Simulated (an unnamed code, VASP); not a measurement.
**Te2MoH in VASP and in the unnamed code**

```
Mo Te H
1.0
     3.50460    0.00000    0.00000
    -1.75230    3.03507    0.00000
     0.00000    0.00000   20.73322
Mo Te H
1 2 1
Direct
  0.00000 0.00000 0.28055
  0.33333 0.66667 0.36816
  0.33333 0.66667 0.19293
  0.50000 0.00000 0.48874
```

Alike in both runs: task single point; functional PBE; dispersion D3(BJ); k mesh 9 × 9 × 1; occupations gaussian, width 0.05 eV; collinear spin.

|  | VASP | unnamed code |
| --- | --- | --- |
| version | VASP 6.6.1 | unnamed code |
| potentials or method | VASP PAW PBE potentials, release 64 (Mo_sv, Te, H), cutoff 400 eV | scalar-relativistic, plane waves, PAW |
| valence electrons in the cell | 27 | 47 |

|  | VASP | unnamed code | unnamed code less VASP |
| --- | --- | --- | --- |
| gap on the k mesh at the Fermi level (eV) | 0.97 | 0.97 | -0.006 |
| least direct gap on the mesh (eV) | 1.15 | 1.15 | +0.001 |
| rms of the force components (eV/Å) | 0.063 | 0.059 | -0.0033 |
| net moment per atom (μB) | 0.25 | 0.25 | 0.000 |
| size of the moment on the site where the two differ most (μB) | 0.34 | 0.73 | +0.385 |

Site moments also hang on the region over which each program counts them. Atom by atom the forces differ by 0.006 eV/Å (rms over components). VASP's potentials hold 27 valence electrons a cell and the unnamed code's 47, so a difference there can come from the potentials and not from the codes. The unnamed code's warnings: stability check not made.

Spin-orbit coupling is off throughout.

How long it took:

|  | VASP | unnamed code |
| --- | --- | --- |
| wall time | not given | 31 s |
| run on | 1 core | 1 thread |
| processor | Intel Xeon 8259CL | Arm Neoverse V2 |
| launch command | `mpirun -np 1 vasp_std > vasp.out` | `dft run input.yaml --threads 1 --pin off --max-ram 3072MiB --backend cpu --events-out ev --progress --plain --runs-dir out` |

Each run was timed once on a shared host, so it is rough. A time includes anything else that the run computed. The unnamed code was a development build. These times show the scale of the cost.
